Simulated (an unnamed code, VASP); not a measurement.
## Two plane-wave programs on Na

```
Na
1.0
    -2.11937    2.11937    2.11937
     2.11937   -2.11937    2.11937
     2.11937    2.11937   -2.11937
Na
1
Direct
  0.00000 0.00000 0.00000
```

Alike in both runs: task relaxation of cell and atoms; functional LDA; k mesh 11 × 11 × 11; occupations fermi-dirac, width 0.05 eV; no spin polarisation.

```csv
,VASP,unnamed code
version,VASP 6.6.1,unnamed code
potentials or method,"VASP PAW LDA potentials, release 64 (Na_pv)","PAW with the unnamed code's default frozen-core files, scalar-relativistic"
plane-wave cutoff (eV),600,420
valence electrons in the cell,7,9
```

The unnamed code gave:

```
relaxed volume (Å³/atom)                                                      : 33.38
relaxed length of the cell vector where the two differ most in proportion (Å) : 3.513
```

Question: Estimate VASP's values.

Answer: Relaxed volume (Å³/atom): 33.17; relaxed length of the cell vector where the two differ most in proportion (Å): 3.506.

LDA's correlation is that of Perdew and Zunger in VASP and of Perdew and Wang (1992) in the unnamed code. VASP's potentials hold 7 valence electrons a cell and the unnamed code's 9, so a difference there can come from the potentials and not from the codes.

Time and hardware:

|  | VASP | unnamed code |
| --- | --- | --- |
| wall time | not given | 74 s |
| run on | 1 core | 1 thread |
| processor | AMD EPYC 9R45 (Zen 5) | Arm Neoverse V1 |
| launch command | `mpirun -np 1 vasp_std > vasp.out` | `dft run input.yaml --threads 1 --pin off --max-ram 2048MiB --backend cpu --events-out ev --progress --plain --runs-dir out` |

Each run was timed once on a shared host, so it is rough. The unnamed code's time covers its whole relaxation, of 5 steps. The unnamed code was a development build. These times show the scale of the cost.
